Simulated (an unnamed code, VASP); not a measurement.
# Two plane-wave programs on H4C2O

```
CELL_PARAMETERS angstrom
11.30000 0.00000 0.00000
0.00000 11.60000 0.00000
0.00000 0.00000 11.50000
ATOMIC_POSITIONS crystal
H 0.60297 0.52025 0.41076
H 0.58634 0.39532 0.51007
H 0.39703 0.48069 0.58924
H 0.41141 0.60468 0.48825
C 0.56450 0.48493 0.49023
C 0.45437 0.53439 0.53532
O 0.56652 0.56283 0.58821
```

Alike in both runs: task single point; functional PBE; dispersion D3(BJ); k mesh 1 × 1 × 1; occupations gaussian, width 0.01 eV; no spin polarisation.

```csv
,VASP,unnamed code
version,VASP 6.6.1,unnamed code
potentials or method,"VASP PAW PBE potentials, release 64 (H, C, O)","scalar-relativistic, plane waves, PAW"
plane-wave cutoff (eV),520,420
valence electrons in the cell,18,18
```

|  | VASP | unnamed code | unnamed code less VASP |
| --- | --- | --- | --- |
| gap on the k mesh at the Fermi level (eV) | 5.70 | 5.70 | -0.001 |
| rms of the force components (eV/Å) | 0.045 | 0.111 | +0.0666 |

Atom by atom the forces differ by 0.105 eV/Å (rms over components).

Cost of the runs:

- unnamed code: 1.5 s of wall time on 4 threads of an Arm Neoverse V1, started by `dft run input.yaml --threads 4 --pin off --max-ram 9216MiB --backend cpu --events-out ev --progress --plain --runs-dir out`.

Each run was timed once on a shared host, so it is rough. A time includes anything else that the run computed. The unnamed code was a development build.
